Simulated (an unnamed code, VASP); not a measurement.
Two plane-wave programs on Ta2SN4

```xyz
7
Lattice="3.2201 -3.6001 0.0445 3.2201 3.6001 0.0445 -1.6912 0.0000 5.8412" Properties=species:S:1:pos:R:3 pbc="T T T"
Ta    2.4867    1.7995    3.1328
Ta    2.4867   -1.7995    3.1328
S     4.0720    0.0000    5.0813
N     4.1104   -1.8834    2.1515
N    -0.9278    0.0000    4.0106
N     4.1104    1.8834    2.1515
N     2.6577    0.0000    4.0603
```

Change from the starting cell: species swapped into the MgIn2Te4 type (Cm, No. 8).

Alike in both runs: functional PBE; k mesh 6 × 6 × 6; occupations gaussian, width 0.02 eV; no spin polarisation.

The unnamed code relaxed the structure, and its values are those at the end. VASP's run is a single point on that final structure, the one shown.

|  | VASP | unnamed code |
| --- | --- | --- |
| version | VASP 6.6.1 | unnamed code |
| potentials or method | VASP PAW PBE potentials, release 64 (Ta_pv, S, N) | scalar-relativistic, plane waves, PAW |
| plane-wave cutoff (eV) | 520 | 420 |
| valence electrons in the cell | 48 | 52 |

|  | VASP | unnamed code | unnamed code less VASP |
| --- | --- | --- | --- |
| gap on the k mesh at the Fermi level (eV) | 1.93 | 1.95 | +0.016 |
| least direct gap on the mesh (eV) | 1.94 | 1.95 | +0.016 |
| pressure (GPa) | 0.3 | 0.0 | -0.29 |
| rms of the force components (eV/Å) | 0.065 | 0.003 | -0.0617 |

The functional is the same, so the differences come from potentials, cutoffs and numerics. VASP's potentials hold 48 valence electrons a cell and the unnamed code's 52, so a difference there can come from the potentials and not from the codes.

Neither program's run includes spin-orbit coupling.

Time and hardware:

|  | unnamed code | VASP |
| --- | --- | --- |
| wall time | 8.1 min | not given |
| run on | 1 thread | 1 core |
| processor | Intel Xeon at 2.5 GHz (Skylake/Cascade Lake) | virtual AMD Turin |
| launch command | `dft run input.yaml --threads 1 --pin off --max-ram 2560MiB --backend cpu --events-out ev --progress --plain --runs-dir out` | `mpirun -np 1 vasp_std > vasp.out` |

Each run was timed once on a shared host, so it is rough. The unnamed code's time covers its whole relaxation, of 7 steps. The unnamed code was a development build.
